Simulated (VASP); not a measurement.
# BN (Cmcm) in VASP: further runs

The runs below take BN through single point, with PBE.

Everything below comes from runs of VASP 6.6.1. Logs are shortened: lines on timing, memory, paths and dates and some standing lists are left out, and cuts for length are marked.

### 1 The cell of the first run

The typed cell holds 36 atoms: a = 7.465 Å, b = 7.465 Å, c = 6.495 Å, α = 90.00°, β = 90.00°, γ = 120.00°.

### 2 Single point, PBE

Contents of INCAR:

```
SYSTEM = BN
PREC     = Accurate       ! precision mode
ENCUT    = 600            ! plane-wave cutoff, eV
EDIFF    = 1E-6           ! SCF threshold, eV
ISMEAR   = 0              ! smearing method
SIGMA    = 0.01           ! smearing width, eV
LREAL    = Auto         
LASPH    = .True.         ! aspherical terms in the spheres
NELM     = 120            ! most SCF steps
ALGO     = Normal         ! electronic algorithm
ISIF     = 2              ! what is computed and relaxed
LWAVE    = .False.        ! write WAVECAR
LCHARG   = .True.         ! write CHGCAR
GGA      = PE             ! functional
LELF     = .True.         ! ELF
LVHAR    = .True.       
NBANDS   = 96             ! bands
GGA_COMPAT= .False.
```

Contents of KPOINTS:

```
Automatic mesh
0
Gamma
  1 1 1
  0.25 0.25 0.25
```

Contents of POSCAR:

```
BN
1.0
    7.4650312800      0.0000000000      0.0000000000
   -3.7325156400      6.4649067300      0.0000000000
    0.0000000000      0.0000000000      6.4954828800
B N
18 18
Direct
    0.1111968464      0.2221364870      0.2500000000
    0.2221364870      0.1111968464      0.7500000000
    0.1111968464      0.5554698203      0.2500000000
    0.2221364870      0.4445301797      0.7500000000
    0.1111968464      0.8888031536      0.2500000000
    0.2221364870      0.7778635130      0.7500000000
    0.4445301797      0.2221364870      0.2500000000
    0.5554698203      0.1111968464      0.7500000000
    0.4445301797      0.5554698203      0.2500000000
    0.5554698203      0.4445301797      0.7500000000
    0.4445301797      0.8888031536      0.2500000000
    0.5554698203      0.7778635130      0.7500000000
    0.7778635130      0.2221364870      0.2500000000
    0.8888031536      0.1111968464      0.7500000000
    0.7778635130      0.5554698203      0.2500000000
    0.8888031536      0.4445301797      0.7500000000
    0.7778635130      0.8888031536      0.2500000000
    0.8888031536      0.7778635130      0.7500000000
    0.1114069254      0.2219264080      0.7500000000
    0.2219264080      0.1114069254      0.2500000000
    0.1114069254      0.5552597413      0.7500000000
    0.2219264080      0.4447402587      0.2500000000
    0.1114069254      0.8885930746      0.7500000000
    0.2219264080      0.7780735920      0.2500000000
    0.4447402587      0.2219264080      0.7500000000
    0.5552597413      0.1114069254      0.2500000000
    0.4447402587      0.5552597413      0.7500000000
    0.5552597413      0.4447402587      0.2500000000
    0.4447402587      0.8885930746      0.7500000000
    0.5552597413      0.7780735920      0.2500000000
    0.7780735920      0.2219264080      0.7500000000
    0.8885930746      0.1114069254      0.2500000000
    0.7780735920      0.5552597413      0.7500000000
    0.8885930746      0.4447402587      0.2500000000
    0.7780735920      0.8885930746      0.7500000000
    0.8885930746      0.7780735920      0.2500000000
```

Potentials or basis: VASP PAW PBE potentials, release 64 (B, N).

The run is started by

```
$ cat potpaw_PBE.64/B/POTCAR potpaw_PBE.64/N/POTCAR > POTCAR
$ mpirun -np 1 vasp_std > vasp.out
```

OUTCAR:

```text
SYSTEM = BN
   PREC = Accurate
   ENCUT = 600
   EDIFF = 1E-6
   ISMEAR = 0
   LREAL = Auto
   LASPH = .True.
   NELM = 120
   ISIF = 2
   GGA = PE

 ion  position               nearest neighbor table
   1  0.111  0.222  0.250-  20 1.43  22 1.44  32 1.44
   2  0.222  0.111  0.750-  19 1.43  25 1.44  23 1.44
   3  0.111  0.555  0.250-  22 1.43  24 1.44  34 1.44
   4  0.222  0.445  0.750-  21 1.43  27 1.44  19 1.44
   5  0.111  0.889  0.250-  24 1.43  36 1.44  20 1.44
   6  0.222  0.778  0.750-  23 1.43  29 1.44  21 1.44
[... 37 lines left out ...]
 A1 = (   7.4650312800,   0.0000000000,   0.0000000000)
 A2 = (  -3.7325156400,   6.4649067300,   0.0000000000)
 A3 = (   0.0000000000,   0.0000000000,   6.4954828800)

Analysis of symmetry for initial positions (statically):
=====================================================================
 Subroutine PRICEL returns following result:

  LATTYP: Found a hexagonal cell.
 ALAT       =     2.4883437598
 C/A-ratio  =     2.6103639638

  Lattice vectors:

 A1 = (   2.4883437598,   0.0000000000,   0.0000000000)
 A2 = (  -1.2441718802,   2.1549689104,   0.0000000000)
 A3 = (   0.0000000000,   0.0000000000,   6.4954828800)

   9 primitive cells build up your supercell.

 Routine SETGRP: Setting up the symmetry group for a
 hexagonal supercell.

 Subroutine GETGRP returns: Found  8 space group operations
 (whereof  4 operations were pure point group operations)
 out of a pool of 24 trial point group operations.

The static configuration has the point symmetry C_2h.
 The point group associated with its full space group is D_2h.

Analysis of symmetry for dynamics (positions and initial velocities):
=====================================================================
 Subroutine PRICEL returns following result:

  LATTYP: Found a hexagonal cell.
 ALAT       =     2.4883437598
 C/A-ratio  =     2.6103639638

  Lattice vectors:

 A1 = (   2.4883437598,   0.0000000000,   0.0000000000)
 A2 = (  -1.2441718802,   2.1549689104,   0.0000000000)
 A3 = (   0.0000000000,   0.0000000000,   6.4954828800)

   9 primitive cells build up your supercell.

 Routine SETGRP: Setting up the symmetry group for a
 hexagonal supercell.

 Subroutine GETGRP returns: Found  8 space group operations
 (whereof  4 operations were pure point group operations)
[... 92 lines left out ...]
   POTIM  = 0.5000    time-step for ionic-motion
   TEBEG  =    0.0;   TEEND  =   0.0 temperature during run
   PSTRESS=    0.0 pullay stress
   NELECT =     144.0000    total number of electrons
   NUPDOWN=      -1.0000    fix difference up-down
   EMIN   =  10.00;   EMAX   =-10.00  energy-range for DOS
   EFERMI =   0.00;   METHOD = LEGACY
   ISMEAR =     0;   SIGMA  =   0.01  broadening in eV -4-tet -1-fermi 0-gaus
   EFERMI_NEDOS =   21; number of points for ismear=-14 and -15
   IALGO  =     38    algorithm
   IMIX   =      4    mixing-type and parameters
     AMIX     =   0.40;   BMIX     =  1.00
     AMIX_MAG =   1.60;   BMIX_MAG =  1.00
  volume/ion in A,a.u.               =       8.71        58.76
  Fermi-wavevector in a.u.,A,eV,Ry     =   1.263166  2.387038 21.709310  1.595589
  Thomas-Fermi vector in A             =   2.396537
   LORBIT       =      0    0 simple, 1 ext, 2 COOP (PROOUT), +10 PAW based schemes
   GGA     = PE    functional components
   LHFCALC =     F    Hartree Fock is set to
   AEXX    =    0.0000 exact exchange contribution
   IVDW    =     0    specifies the selected vdW correction
   LEPSILON=     F    determine dielectric tensor
   LRPA    =     F    only Hartree local field effects (RPA)
 non-spin polarized calculation
 Gauss-broadening in eV      SIGMA  =   0.01
  energy-cutoff  :      600.00
  volume of cell :      313.48
 maximum number of plane-waves:     10470
   NGX = 29   NGY = 29   NGZ = 25

 number of electron     143.9999979 magnetization

 Free energy of the ion-electron system (eV)
  ---------------------------------------------------
  ext. energy  EPLUGINS =         0.00000000
  ---------------------------------------------------
  free energy    TOTEN  =      -316.59801570 eV

  energy without entropy =     -316.59801570  energy(sigma->0) =     -316.59801570

 E-fermi :   2.3952     XC(G=0): -10.2546

 val. band max:        2.2878196279   @ k =   0.2500   0.2500   0.2500
 cond. band min:       7.0832037208   @ k =   0.2500   0.2500   0.2500
 fundamental gap:      4.7953840929
 Fermi energy:         2.3951543645

 k-point     1 :       0.2500    0.2500    0.2500
  band No.  band energies     occupation
      1     -14.9518      2.00000
      2     -14.7194      2.00000
      3     -14.4254      2.00000
      4     -14.4254      2.00000
      5     -14.2087      2.00000
      6     -14.2087      2.00000
[... 76 lines left out ...]
     83       9.3376      0.00000
     84       9.7132      0.00000

 k-point     2 :      -0.2500    0.5000    0.2500
  band No.  band energies     occupation
      1     -14.9528      2.00000
      2     -14.7204      2.00000
      3     -14.4264      2.00000
      4     -14.4239      2.00000
      5     -14.2098      2.00000
      6     -14.2071      2.00000
[... 76 lines left out ...]
     83       9.3344      0.00000
     84       9.7306      0.00000
 [bands above 84 left out]

------------------------ aborting loop because EDIFF is reached ----------------------------------------

  FORCE on cell =-STRESS in cart. coord.  units (eV):
  Direction    XX          YY          ZZ          XY          YZ          ZX
  --------------------------------------------------------------------------------------
  -------------------------------------------------------------------------------------
  Total       22.4676699     21.1785592      6.9368810     -1.1164026      0.0000000     -0.0000000
  in kB      114.8320926    108.2434575     35.4543467     -5.7059254      0.0000000     -0.0000000
  external PRESSURE =      86.1766323 kB  Pullay stress =       0.0000000 kB

 VOLUME and BASIS-vectors are now :
 -----------------------------------------------------------------------------
  energy-cutoff  :      600.00
  volume of cell :      313.48
      direct lattice vectors                 reciprocal lattice vectors
     7.465031280  0.000000000  0.000000000     0.133957912  0.077340636  0.000000000
    -3.732515640  6.464906730  0.000000000     0.000000000  0.154681273  0.000000000
     0.000000000  0.000000000  6.495482880     0.000000000  0.000000000  0.153953142

 POSITION                                       TOTAL-FORCE (eV/Angst)
 -----------------------------------------------------------------------------------
      0.00096      1.43609      1.62387        -0.185167      0.106906      0.000000
      1.24321      0.71888      4.87161         0.185167     -0.106906      0.000000
     -1.24321      3.59106      1.62387        -0.185167      0.106906      0.000000
     -0.00096      2.87385      4.87161         0.185167     -0.106906      0.000000
     -2.48738      5.74603      1.62387        -0.185167      0.106906      0.000000
     -1.24513      5.02882      4.87161         0.185167     -0.106906      0.000000
[... 28 lines left out ...]
      2.49166      5.74467      4.87161        -0.187257      0.108113     -0.000000
      3.72920      5.03017      1.62387         0.187257     -0.108113     -0.000000
 -----------------------------------------------------------------------------------
    total drift:                                0.000000     -0.000000     -0.000000

  FREE ENERGIE OF THE ION-ELECTRON SYSTEM (eV)
  ---------------------------------------------------
  free  energy   TOTEN  =      -316.5980156972 eV

  energy  without entropy=     -316.5980156972  energy(sigma->0) =     -316.59801570
```

OSZICAR:

```text
N       E                     dE             d eps       ncg     rms          rms(c)
DAV:   1     0.819881948615E+03    0.81988E+03   -0.80574E+04   384   0.158E+03
DAV:   2    -0.273989556958E+03   -0.10939E+04   -0.10333E+04   480   0.362E+02
DAV:   3    -0.347948142383E+03   -0.73959E+02   -0.73317E+02   464   0.984E+01
DAV:   4    -0.349316893954E+03   -0.13688E+01   -0.13661E+01   464   0.136E+01
DAV:   5    -0.349346943057E+03   -0.30049E-01   -0.30034E-01   456   0.192E+00    0.341E+01
DAV:   6    -0.319992250954E+03    0.29355E+02   -0.80284E+01   432   0.278E+01    0.154E+01
DAV:   7    -0.317311521730E+03    0.26807E+01   -0.48668E+00   432   0.751E+00    0.944E+00
DAV:   8    -0.316614300476E+03    0.69722E+00   -0.26403E+00   432   0.470E+00    0.117E+00
DAV:   9    -0.316589259511E+03    0.25041E-01   -0.12006E-01   416   0.118E+00    0.550E-01
DAV:  10    -0.316597262549E+03   -0.80030E-02   -0.11515E-02   432   0.345E-01    0.123E-01
DAV:  11    -0.316598049447E+03   -0.78690E-03   -0.21199E-03   432   0.154E-01    0.831E-02
DAV:  12    -0.316598012528E+03    0.36920E-04   -0.47831E-04   456   0.728E-02    0.134E-02
DAV:  13    -0.316598015216E+03   -0.26887E-05   -0.19438E-05   448   0.145E-02    0.293E-03
DAV:  14    -0.316598015697E+03   -0.48095E-06   -0.14017E-06   344   0.390E-03
   1 F= -.31659802E+03 E0= -.31659802E+03  d E =-.173917E-52
```

stdout:

```text
POSCAR found type information on POSCAR B N
 POSCAR found :  2 types and      36 ions
 scaLAPACK will be used
 LDA part: xc-table for (Slater+PW92), standard interpolation
 POSCAR, INCAR and KPOINTS ok, starting setup
 FFT: planning ... GRIDC
 FFT: planning ... GRID_SOFT
 FFT: planning ... GRID
 WAVECAR not read
 entering main loop
```

Run time: 3.2 min. Hardware: 1 thread of Intel Xeon 8481C, shared host; peak memory 0.44 GiB.

What came out:

```
Free energy            : -316.5980 eV
Pressure               : 8.6 GPa
Largest force          : 0.216 eV/Å
Band gap on the k mesh : 4.80 eV
```

Forces on the atoms (eV/Å):
```
B   -0.185  0.107  0.000
B    0.185 -0.107  0.000
B   -0.185  0.107  0.000
B    0.185 -0.107  0.000
B   -0.185  0.107  0.000
B    0.185 -0.107  0.000
B   -0.185  0.107  0.000
B    0.185 -0.107  0.000
B   -0.185  0.107  0.000
B    0.185 -0.107  0.000
B   -0.185  0.107  0.000
B    0.185 -0.107  0.000
B   -0.185  0.107  0.000
B    0.185 -0.107  0.000
B   -0.185  0.107  0.000
B    0.185 -0.107  0.000
B   -0.185  0.107  0.000
B    0.185 -0.107  0.000
N   -0.187  0.108  0.000
N    0.187 -0.108  0.000
N   -0.187  0.108  0.000
N    0.187 -0.108  0.000
N   -0.187  0.108  0.000
N    0.187 -0.108  0.000
N   -0.187  0.108  0.000
N    0.187 -0.108  0.000
N   -0.187  0.108  0.000
N    0.187 -0.108  0.000
N   -0.187  0.108  0.000
N    0.187 -0.108  0.000
N   -0.187  0.108  0.000
N    0.187 -0.108  0.000
N   -0.187  0.108  0.000
N    0.187 -0.108  0.000
N   -0.187  0.108  0.000
N    0.187 -0.108  0.000
```

Caveat: the stress differs along the axes, from 4 to 11 GPa; a shifted mesh leaves out Γ, where band edges can lie; this functional lacks dispersion, which binds layers or chains, so the pressure and a relaxed spacing across them are unreliable.

### 3 Single point, PBE

Contents of INCAR:

```
SYSTEM = BN
PREC = Accurate
ENCUT = 520
EDIFF = 1E-7
ISMEAR = 0
SIGMA = 0.01
LREAL = Auto
LASPH = .TRUE.
NELM = 80
ALGO = Normal
ISIF = 2
LWAVE = .FALSE.
LCHARG = .FALSE.
GGA = PE
NBANDS = 96
```

KPOINTS is that of step 2.

POSCAR: that of step 2 with these lines changed.

```diff
@@ -2,4 +2,4 @@
 1.0
-    7.4650312800      0.0000000000      0.0000000000
-   -3.7325156400      6.4649067300      0.0000000000
+    7.4650312809      0.0000000000      0.0000000000
+   -3.7325156404      6.4649067293      0.0000000000
     0.0000000000      0.0000000000      6.4954828800
```

Potentials or basis: VASP PAW PBE potentials, release 64 (B, N).

The run is started by

```
$ cat potpaw_PBE.64/B/POTCAR potpaw_PBE.64/N/POTCAR > POTCAR
$ mpirun -np 1 vasp_std > vasp.out
```

Run time: 77 s. Hardware: 1 thread of Intel Xeon Platinum 8488C (Sapphire Rapids), shared host; peak memory 0.36 GiB.

It converged, with:

- Free energy: -316.5469 eV
- Pressure: 8.8 GPa
- Largest force: 0.216 eV/Å
- Band gap on the k mesh: 4.80 eV

Forces on the atoms (eV/Å):
```
B   -0.187  0.108  0.000
B    0.187 -0.108  0.000
B   -0.187  0.108  0.000
B    0.187 -0.108  0.000
B   -0.187  0.108  0.000
B    0.187 -0.108  0.000
B   -0.187  0.108  0.000
B    0.187 -0.108  0.000
B   -0.187  0.108  0.000
B    0.187 -0.108  0.000
B   -0.187  0.108  0.000
B    0.187 -0.108  0.000
B   -0.187  0.108  0.000
B    0.187 -0.108  0.000
B   -0.187  0.108  0.000
B    0.187 -0.108  0.000
B   -0.187  0.108  0.000
B    0.187 -0.108  0.000
N   -0.187  0.108  0.000
N    0.187 -0.108  0.000
N   -0.187  0.108  0.000
N    0.187 -0.108  0.000
N   -0.187  0.108  0.000
N    0.187 -0.108  0.000
N   -0.187  0.108  0.000
N    0.187 -0.108  0.000
N   -0.187  0.108  0.000
N    0.187 -0.108  0.000
N   -0.187  0.108  0.000
N    0.187 -0.108  0.000
N   -0.187  0.108  0.000
N    0.187 -0.108  0.000
N   -0.187  0.108  0.000
N    0.187 -0.108  0.000
N   -0.187  0.108  0.000
N    0.187 -0.108  0.000
```

Stress tensor (GPa, compression positive):
```
11.66 -0.58  0.00
-0.58 10.99  0.00
 0.00  0.00  3.64
```

Levels at points of the mesh, in eV from the valence-band top:
| k point | band 68 | band 69 | band 70 | band 71 | band 72 | band 73 | band 74 | band 75 | band 76 | band 77 |
| --- | --- | --- | --- | --- | --- | --- | --- | --- | --- | --- |
| (0.25, 0.25, 0.25) | -0.66 | -0.40 | -0.33 | -0.33 | 0.00 | 4.80 | 4.89 | 4.89 | 5.53 | 5.87 |

Caveat: the stress differs along the axes, from 4 to 12 GPa; a shifted mesh leaves out Γ, where band edges can lie; this functional lacks dispersion, which binds layers or chains, so the pressure and a relaxed spacing across them are unreliable.

### 4 Single point, PBE

Contents of INCAR:

```
PREC = Accurate
ENCUT = 520
EDIFF = 1E-7
ISMEAR = -1
SIGMA = 0.01
LREAL = Auto
LASPH = True
NELM = 80
ALGO = Normal
ISIF = 2
LWAVE = False
LCHARG = True
GGA = PE
LELF = True
LVHAR = True
NBANDS = 96
```

Contents of KPOINTS:

```
Automatic mesh
0
Gamma
  2 2 2
  0.5 0.5 0.5
```

POSCAR: that of step 3 with these lines changed.

```diff
@@ -2,4 +2,4 @@
 1.0
-    7.4650312809      0.0000000000      0.0000000000
-   -3.7325156404      6.4649067293      0.0000000000
+    7.4650312800      0.0000000000      0.0000000000
+   -3.7325156400      6.4649067300      0.0000000000
     0.0000000000      0.0000000000      6.4954828800
```

The run is started by

```
$ cat potpaw_PBE.64/B/POTCAR potpaw_PBE.64/N/POTCAR > POTCAR
$ mpirun -np 1 vasp_std > vasp.out
```

Run time: 2.6 min. Hardware: 1 thread of Intel Xeon Platinum 8488C (Sapphire Rapids), shared host; peak memory 0.39 GiB.

The run converged. Its results:

```
Free energy            : -316.0505 eV
Pressure               : 8.6 GPa
Largest force          : 0.217 eV/Å
Band gap on the k mesh : 4.62 eV
```

Forces in eV/Å, atoms in the order of the input:
```
B   -0.187  0.108  0.000
B    0.187 -0.108  0.000
B   -0.187  0.108  0.000
B    0.187 -0.108  0.000
B   -0.187  0.108  0.000
B    0.187 -0.108  0.000
B   -0.187  0.108  0.000
B    0.187 -0.108  0.000
B   -0.187  0.108  0.000
B    0.187 -0.108  0.000
B   -0.187  0.108  0.000
B    0.187 -0.108  0.000
B   -0.187  0.108  0.000
B    0.187 -0.108  0.000
B   -0.187  0.108  0.000
B    0.187 -0.108  0.000
B   -0.187  0.108  0.000
B    0.187 -0.108  0.000
N   -0.188  0.108  0.000
N    0.188 -0.108  0.000
N   -0.188  0.108  0.000
N    0.188 -0.108  0.000
N   -0.188  0.108  0.000
N    0.188 -0.108  0.000
N   -0.188  0.108  0.000
N    0.188 -0.108  0.000
N   -0.188  0.108  0.000
N    0.188 -0.108  0.000
N   -0.188  0.108  0.000
N    0.188 -0.108  0.000
N   -0.188  0.108  0.000
N    0.188 -0.108  0.000
N   -0.188  0.108  0.000
N    0.188 -0.108  0.000
N   -0.188  0.108  0.000
N    0.188 -0.108  0.000
```

Stress tensor (GPa, compression positive):
```
11.40 -0.56  0.00
-0.56 10.75  0.00
 0.00  0.00  3.65
```

Levels at points of the mesh, in eV from the valence-band top:
```
           k point  band 70  band 71  band 72  band 73  band 74  band 75
(0.25, 0.25, 0.25)    -0.50    -0.50    -0.17     4.62     4.71     4.71
```

Caveat: the stress differs along the axes, from 4 to 11 GPa; a shifted mesh leaves out Γ, where band edges can lie; this functional lacks dispersion, which binds layers or chains, so the pressure and a relaxed spacing across them are unreliable. A k mesh can miss the band edges.

### 5 Summary

```csv
k mesh,cutoff (eV),smearing,gap on the mesh (eV),pressure (GPa),largest force (eV/Å)
"1 × 1 × 1, shifted",600,gaussian 0.01 eV,4.80,8.6,0.22
"1 × 1 × 1, shifted",520,gaussian 0.01 eV,4.80,8.8,0.22
"2 × 2 × 2, shifted",520,fermi-dirac 0.01 eV,4.62,8.6,0.22
```

Alike in all rows: task single point; level PBE; potentials or basis VASP PAW PBE potentials, release 64 (B, N); no spin polarisation; cell as given.

Caveats: a shifted mesh leaves out Γ, where band edges can lie; this functional lacks dispersion, which binds layers or chains, so the pressure and a relaxed spacing across them are unreliable; the stress differs along the axes, from 4 to 11 GPa (at least some runs); the stress differs along the axes, from 4 to 12 GPa (at least some runs).

Total energies depend on the potentials used, so only differences within one code and one set of settings carry meaning.
